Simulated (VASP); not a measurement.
# Ga5As2P3 (P1) in VASP: relaxation of cell and atoms with PBE

Aim: the relaxation of cell and atoms of Ga5As2P3 with PBE.

Program: VASP 6.6.1. These are calculated values, not measurements. Logs are shortened: lines on timing, memory, paths and dates and some standing lists are left out, and cuts for length are marked.

### Step 1. The cell of the first run

The typed cell holds 10 atoms: a = 3.992 Å, b = 3.906 Å, c = 14.292 Å, α = 100.50°, β = 99.31°, γ = 90.13°.

### Step 2. Relaxation of cell and atoms, PBE

Contents of INCAR:

```
PREC     = Accurate       # precision mode
ENCUT    = 600            # plane-wave cutoff, eV
EDIFF    = 1E-6           # SCF threshold, eV
ISMEAR   = 0              # smearing method
SIGMA    = 0.1            # smearing width, eV
LREAL    = False          # projectors in reciprocal space
LASPH    = True           # aspherical terms in the spheres
NELM     = 100            # most SCF steps
ALGO     = Normal         # electronic algorithm
ISIF     = 3              # what is computed and relaxed
LWAVE    = False          # write WAVECAR
LCHARG   = False          # write CHGCAR
GGA      = PE             # functional
IBRION   = 2              # ionic algorithm
NSW      = 80             # ionic steps
EDIFFG   = -0.025         # ionic threshold
KPAR     = 4
```

Contents of KPOINTS:

```
regular mesh
0
Gamma
  4 4 4
```

Contents of POSCAR:

```
Ga5As2P3
1.0
   -0.0050844714     -3.9912838993     -0.0458249474
    3.9047135634      0.0050844714     -0.0927025232
   -2.2780354045      2.1553466847     13.9440266712
Ga P As
5 3 2
Direct
    0.9466599866      0.9570948172      0.8009952778
    0.2673392372      0.2759276883      0.5904580894
    0.6895866333      0.6996456753      0.4127513188
    0.1493895102      0.1165823031      0.2046800515
    0.5027855852      0.4785734965     -0.0017592571
    0.2575327923      0.7435081919      0.5059861526
    0.5359505629      0.1493649243      0.3152789056
    0.8883551780      0.3180347799      0.6903109094
    0.0596477571      0.5302404390      0.1013028748
    0.4527527570      0.9810276844      0.8799956772
```

Potentials or basis: VASP PAW PBE potentials, release 64 (Ga_d, P, As).

Started as:

```
> cat potpaw_PBE.64/Ga_d/POTCAR potpaw_PBE.64/P/POTCAR potpaw_PBE.64/As/POTCAR > POTCAR
> mpirun -np 4 vasp_std > vasp.out
```

OUTCAR:

```text
PREC = Accurate
   ENCUT = 600
   EDIFF = 1E-6
   ISMEAR = 0
   LREAL = False
   LASPH = True
   NELM = 100
   ISIF = 3
   GGA = PE
   IBRION = 2
   NSW = 80
   EDIFFG = -0.025

 ion  position               nearest neighbor table
   1  0.947  0.957  0.801-  10 2.14   8 2.29  10 2.42   8 2.69
   2  0.267  0.276  0.590-   6 2.20   8 2.23   6 2.36   8 2.64
   3  0.690  0.700  0.413-   6 2.33   7 2.36   6 2.43   7 2.45
   4  0.149  0.117  0.205-   7 2.01   9 2.37   9 2.48
   5  0.503  0.479  0.998-  10 2.32   9 2.45   9 2.46  10 2.80
   6  0.258  0.744  0.506-   2 2.20   3 2.33   2 2.36   3 2.43
   7  0.536  0.149  0.315-   4 2.01   3 2.36   3 2.45
   8  0.888  0.318  0.690-   2 2.23   1 2.29   2 2.64   1 2.69
   9  0.060  0.530  0.101-   4 2.37   5 2.45   5 2.46   4 2.48
  10  0.453  0.981  0.880-   1 2.14   5 2.32   1 2.42   5 2.80

  LATTYP: Found a triclinic cell.
 ALAT       =    14.1128567365
 B/A-ratio  =     0.2828307739
 C/A-ratio  =     0.2767559555
 COS(alpha) =     0.0023026475
 COS(beta)  =     0.0921342169
 COS(gamma) =     0.1644868305

  Lattice vectors:

 A1 = (  -1.6266781589,  -2.1604311561, -13.8513241480)
 A2 = (  -0.0050844714,  -3.9912838993,  -0.0458249474)
 A3 = (  -3.9047135634,  -0.0050844714,   0.0927025232)

Analysis of symmetry for initial positions (statically):
=====================================================================
 Subroutine PRICEL returns:
 Original cell was already a primitive cell.

 Routine SETGRP: Setting up the symmetry group for a
 triclinic supercell.

 Subroutine GETGRP returns: Found  1 space group operations
 (whereof  1 operations were pure point group operations)
 out of a pool of  2 trial point group operations.

The static configuration has the point symmetry C_1 .

Analysis of symmetry for dynamics (positions and initial velocities):
=====================================================================
 Subroutine PRICEL returns:
 Original cell was already a primitive cell.

 Routine SETGRP: Setting up the symmetry group for a
 triclinic supercell.

 Subroutine GETGRP returns: Found  1 space group operations
 (whereof  1 operations were pure point group operations)
 out of a pool of  2 trial point group operations.

The dynamic configuration has the point symmetry C_1 .

 Subroutine INISYM returns: Found  1 space group operations
 (whereof  1 operations are pure point group operations),
 and found     1 'primitive' translations

----------------------------------------------------------------------------------------

                                     Primitive cell

  volume of cell :     216.0847

  direct lattice vectors                    reciprocal lattice vectors
    -0.005084471 -3.991283899 -0.045824947     0.001252768 -0.250995326  0.039001345
     3.904713563  0.005084471 -0.092702523     0.257101960 -0.000811204  0.042128132
    -2.278035405  2.155346685 13.944026671     0.001713379 -0.000830251  0.072123544

  length of vectors
     3.991550193  3.905817152 14.292335164     0.254010488  0.260531870  0.072148670

  position of ions in fractional coordinates (direct lattice)
     0.946659987  0.957094817  0.800995278
     0.267339237  0.275927688  0.590458089
     0.689586633  0.699645675  0.412751319
     0.149389510  0.116582303  0.204680051
     0.502785585  0.478573496  0.998240743
     0.257532792  0.743508192  0.505986153
     0.535950563  0.149364924  0.315278906
     0.888355178  0.318034780  0.690310909
     0.059647757  0.530240439  0.101302875
     0.452752757  0.981027684  0.879995677

  ion indices of the primitive-cell ions
   primitive index   ion index
                 1           1
                 2           2
                 3           3
                 4           4
                 5           5
                 6           6
                 7           7
                 8           8
                 9           9
                10          10

----------------------------------------------------------------------------------------

 KPOINTS: regular mesh

Automatic generation of k-mesh.
 Grid dimensions read from file:
 generate k-points for:    4    4    4

 Generating k-lattice:

  Cartesian coordinates                     Fractional coordinates (reciprocal lattice)
     0.000313192 -0.062748832  0.009750336     0.250000000  0.000000000  0.000000000
     0.064275490 -0.000202801  0.010532033     0.000000000  0.250000000 -0.000000000
     0.000428345 -0.000207563  0.018030886    -0.000000000  0.000000000  0.250000000

  Length of vectors
     0.063502622  0.065132967  0.018037167

  Shift w.r.t. Gamma in fractional coordinates (k-lattice)
     0.000000000  0.000000000  0.000000000

 Subroutine IBZKPT returns following result:
 ===========================================

 Found     36 irreducible k-points:

 Following reciprocal coordinates:
            Coordinates               Weight
  0.000000  0.000000  0.000000      1.000000
  0.250000 -0.000000 -0.000000      2.000000
  0.500000 -0.000000 -0.000000      1.000000
  0.000000  0.250000  0.000000      2.000000
  0.250000  0.250000 -0.000000      2.000000
  0.500000  0.250000 -0.000000      2.000000
[... 16 lines left out ...]
 -0.000000 -0.250000  0.250000      2.000000
  0.250000 -0.250000  0.250000      2.000000
 [... further k-points ...]
   k-points           NKPTS =     36   k-points in BZ     NKDIM =     36   number of bands    NBANDS=     54
   number of dos      NEDOS =    301   number of ions     NIONS =     10
   total plane-waves  NPLWV = 122880
   dimension x,y,z NGX =    32 NGY =   32 NGZ =  120
   dimension x,y,z NGXF=    64 NGYF=   64 NGZF=  240
   ions per type =               5   3   2
   NGX,Y,Z   is equivalent  to a cutoff of  13.33, 13.62, 13.96 a.u.
   NGXF,Y,Z  is equivalent  to a cutoff of  26.66, 27.24, 27.92 a.u.
 SYSTEM =  unknown system
   PREC   = accura    normal or accurate (medium, high low for compatibility)
   ISTART =      0    job   : 0-new  1-cont  2-samecut
   ICHARG =      2    charge: 1-file 2-atom 10-const
   ISPIN  =      1    spin polarized calculation?
   LNONCOLLINEAR =      F non collinear calculations
   LSORBIT =      F    spin-orbit coupling
   LASPH  =      T    aspherical Exc in radial PAW
   ENCUT  =  600.0 eV  44.10 Ry    6.64 a.u.   7.97  7.80 28.55*2*pi/ulx,y,z
   NELM   =    100;   NELMIN=  2; NELMDL= -5     # of ELM steps
   EDIFF  = 0.1E-05   stopping-criterion for ELM
   LREAL  =      F    real-space projection
   EDIFFG = -.3E-01   stopping-criterion for IOM
   NSW    =     80    number of steps for IOM
   IBRION =      2    ionic relax: 0-MD 1-quasi-New 2-CG
   NFREE  =      1    steps in history (QN), initial steepest desc. (CG)
   ISIF   =      3    stress and relaxation
   ISYM   =      2    0-nonsym 1-usesym 2-fastsym
   POTIM  = 0.5000    time-step for ionic-motion
   TEBEG  =    0.0;   TEEND  =   0.0 temperature during run
   PSTRESS=    0.0 pullay stress
   NELECT =      90.0000    total number of electrons
   NUPDOWN=      -1.0000    fix difference up-down
   EMIN   =  10.00;   EMAX   =-10.00  energy-range for DOS
   EFERMI =   0.00;   METHOD = LEGACY
   ISMEAR =     0;   SIGMA  =   0.10  broadening in eV -4-tet -1-fermi 0-gaus
   EFERMI_NEDOS =   21; number of points for ismear=-14 and -15
   IALGO  =     38    algorithm
   IMIX   =      4    mixing-type and parameters
     AMIX     =   0.40;   BMIX     =  1.00
     AMIX_MAG =   1.60;   BMIX_MAG =  1.00
  volume/ion in A,a.u.               =      21.61       145.82
  Fermi-wavevector in a.u.,A,eV,Ry     =   1.222590  2.310361 20.337000  1.494727
  Thomas-Fermi vector in A             =   2.357732
   LORBIT       =      0    0 simple, 1 ext, 2 COOP (PROOUT), +10 PAW based schemes
   GGA     = PE    functional components
   LHFCALC =     F    Hartree Fock is set to
   AEXX    =    0.0000 exact exchange contribution
   IVDW    =     0    specifies the selected vdW correction
   LEPSILON=     F    determine dielectric tensor
   LRPA    =     F    only Hartree local field effects (RPA)
 conjugate gradient relaxation of ions
 non-spin polarized calculation
 Gauss-broadening in eV      SIGMA  =   0.10
  energy-cutoff  :      600.00
  volume of cell :      216.08
 maximum number of plane-waves:      7232
   NGX = 15   NGY = 15   NGZ = 57

--------------------------------------- Ionic step        1  -------------------------------------------

 number of electron      89.9999993 magnetization

 Free energy of the ion-electron system (eV)
  ---------------------------------------------------
  ext. energy  EPLUGINS =         0.00000000
  ---------------------------------------------------
  free energy    TOTEN  =       -40.44239964 eV

  energy without entropy =      -40.44239886  energy(sigma->0) =      -40.44239925

------------------------ aborting loop because EDIFF is reached ----------------------------------------

  FORCE on cell =-STRESS in cart. coord.  units (eV):
  Direction    XX          YY          ZZ          XY          YZ          ZX
  --------------------------------------------------------------------------------------
  -------------------------------------------------------------------------------------
  Total        5.7777078     10.4010649     10.7673940      0.6430438     -5.3654259      3.2014729
  in kB       42.8392770     77.1195282     79.8357046      4.7679000    -39.7823802     23.7375774
  external PRESSURE =      66.5981699 kB  Pullay stress =       0.0000000 kB
[... 113 lines left out ...]
  FREE ENERGIE OF THE ION-ELECTRON SYSTEM (eV)
  ---------------------------------------------------
  free  energy   TOTEN  =       -42.1876183240 eV

  energy  without entropy=      -42.1868378949  energy(sigma->0) =      -42.18722811

[... ionic steps 4 to 23 ...]

--------------------------------------- Ionic step       24  -------------------------------------------

 number of electron      89.9999997 magnetization

------------------------ aborting loop because EDIFF is reached ----------------------------------------
[... 39 lines left out ...]
--------------------------------------- Ionic step       25  -------------------------------------------

 number of electron      89.9999994 magnetization

 E-fermi :   4.4936     XC(G=0):  -9.5532

 val. band max:        4.0269166610   @ k =   0.0000   0.0000   0.0000
 cond. band min:       4.9508813017   @ k =   0.0000   0.0000   0.0000
 fundamental gap:      0.9239646407
 Fermi energy:         4.4936412306

 k-point     1 :       0.0000    0.0000    0.0000
  band No.  band energies     occupation
      1     -10.7399      2.00000
      2     -10.7062      2.00000
      3     -10.6628      2.00000
      4     -10.6580      2.00000
      5     -10.6569      2.00000
      6     -10.6567      2.00000
[... 1402 lines left out ...]
--------------------------------------- Ionic step       26  -------------------------------------------

 number of electron      89.9999989 magnetization

 Free energy of the ion-electron system (eV)
  ---------------------------------------------------
  ext. energy  EPLUGINS =         0.00000000
  ---------------------------------------------------
  free energy    TOTEN  =       -43.61173972 eV

  energy without entropy =      -43.61173972  energy(sigma->0) =      -43.61173972

 E-fermi :   4.4886     XC(G=0):  -9.5497

 val. band max:        4.0193998767   @ k =   0.0000   0.0000   0.0000
 cond. band min:       4.9374160643   @ k =   0.0000   0.0000   0.0000
 fundamental gap:      0.9180161876
 Fermi energy:         4.4886025195

 k-point     1 :       0.0000    0.0000    0.0000
  band No.  band energies     occupation
      1     -10.7441      2.00000
      2     -10.7120      2.00000
      3     -10.6679      2.00000
      4     -10.6655      2.00000
      5     -10.6610      2.00000
      6     -10.6609      2.00000
[... 1396 lines left out ...]
  FREE ENERGIE OF THE ION-ELECTRON SYSTEM (eV)
  ---------------------------------------------------
  free  energy   TOTEN  =       -43.6117397195 eV

  energy  without entropy=      -43.6117397195  energy(sigma->0) =      -43.61173972

 reached required accuracy - stopping structural energy minimisation
```

Run time: 39 min. Hardware: 4 MPI ranks of Oxide Virtual Turin-like, shared host; peak memory 0.63 GiB.

Results:

* Free energy: -43.6117 eV
* Relaxed volume: 22.02 Å³/atom
* Relaxed cell: a = 3.985 Å, b = 3.983 Å, c = 14.158 Å, α = 98.12°, β = 98.10°, γ = 90.01°
* Space group after relaxing (to 0.1 Å): I-4m2 (No. 119)
* Energy gained by relaxing: 316.9 meV/atom
* Ionic steps: 26
* Pressure after relaxing: 0.0 GPa
* Largest force after relaxing: 0.021 eV/Å
* Band gap on the k mesh: 0.92 eV

Forces on the atoms (eV/Å):
```
Ga   0.007  0.008 -0.018
Ga  -0.014  0.007 -0.014
Ga  -0.003 -0.005  0.017
Ga  -0.002 -0.006 -0.002
Ga  -0.015  0.001 -0.009
P    0.003 -0.004  0.004
P    0.010 -0.002  0.005
P    0.004 -0.003  0.013
As   0.007  0.004 -0.009
As   0.005 -0.001  0.012
```

Step by step:
| step | energy change (eV) | largest force (eV/Å) | pressure (GPa) | volume (Å³) |
| --- | --- | --- | --- | --- |
| 1 | 0.0000 | 5.3647 | 6.66 | 216.08 |
| 2 | -1.4772 | 2.2207 | -3.82 | 245.16 |
| 3 | -1.7452 | 1.7993 | -1.74 | 234.15 |
| 4 | -2.5129 | 1.7011 | -2.11 | 230.71 |
| 5 | -2.7437 | 1.5016 | -1.69 | 227.69 |
| 6 | -3.0077 | 0.8623 | 0.78 | 218.05 |
| 7 | -3.0164 | 0.6869 | 1.44 | 216.03 |
| 8 | -3.1065 | 0.4504 | 0.06 | 219.98 |
| 9 | -3.1069 | 0.4100 | 0.15 | 219.73 |
| 10 | -3.1293 | 0.2131 | -0.19 | 220.74 |
| 11 | -3.1296 | 0.2196 | -0.26 | 220.89 |
| 12 | -3.1409 | 0.1677 | 0.04 | 219.99 |
| 13 | -3.1441 | 0.2265 | 0.29 | 219.23 |
| 14 | -3.1537 | 0.1640 | 0.04 | 219.96 |
| 15 | -3.1582 | 0.1139 | -0.22 | 220.74 |
| 16 | -3.1626 | 0.0944 | 0.07 | 219.87 |
| 17 | -3.1626 | 0.0996 | 0.12 | 219.81 |
| 18 | -3.1647 | 0.0817 | 0.02 | 220.03 |
| 19 | -3.1652 | 0.0842 | -0.03 | 220.16 |
| 20 | -3.1669 | 0.0645 | 0.02 | 220.08 |
| 21 | -3.1673 | 0.0723 | 0.03 | 220.03 |
| 22 | -3.1670 | 0.0907 | 0.07 | 219.94 |
| 23 | -3.1674 | 0.0770 | 0.01 | 220.01 |
| 24 | -3.1685 | 0.0562 | 0.03 | 220.00 |
| 25 | -3.1687 | 0.0636 | 0.03 | 220.00 |
| 26 | -3.1693 | 0.0210 | -0.05 | 220.17 |

Final structure:
```yaml
crystal:
  lattice:
    - [-0.00039, -3.98479, -0.00012]
    - [3.98275, 0.00025, -0.00164]
    - [-1.99360, 1.99386, 13.87414]
  atoms:
    - { symbol: Ga, position: [0.89693, 0.89491, 0.79086] }
    - { symbol: Ga, position: [0.29896, 0.29941, 0.59685] }
    - { symbol: Ga, position: [0.70016, 0.70088, 0.40299] }
    - { symbol: Ga, position: [0.10327, 0.10389, 0.20931] }
    - { symbol: Ga, position: [0.50076, 0.50163, 0.00016] }
    - { symbol: P, position: [0.24896, 0.75038, 0.49986] }
    - { symbol: P, position: [0.65176, 0.15216, 0.30607] }
    - { symbol: P, position: [0.84744, 0.34642, 0.69375] }
    - { symbol: As, position: [0.05279, 0.55160, 0.10471] }
    - { symbol: As, position: [0.44897, 0.94871, 0.89543] }
```

A k mesh can miss the band edges.
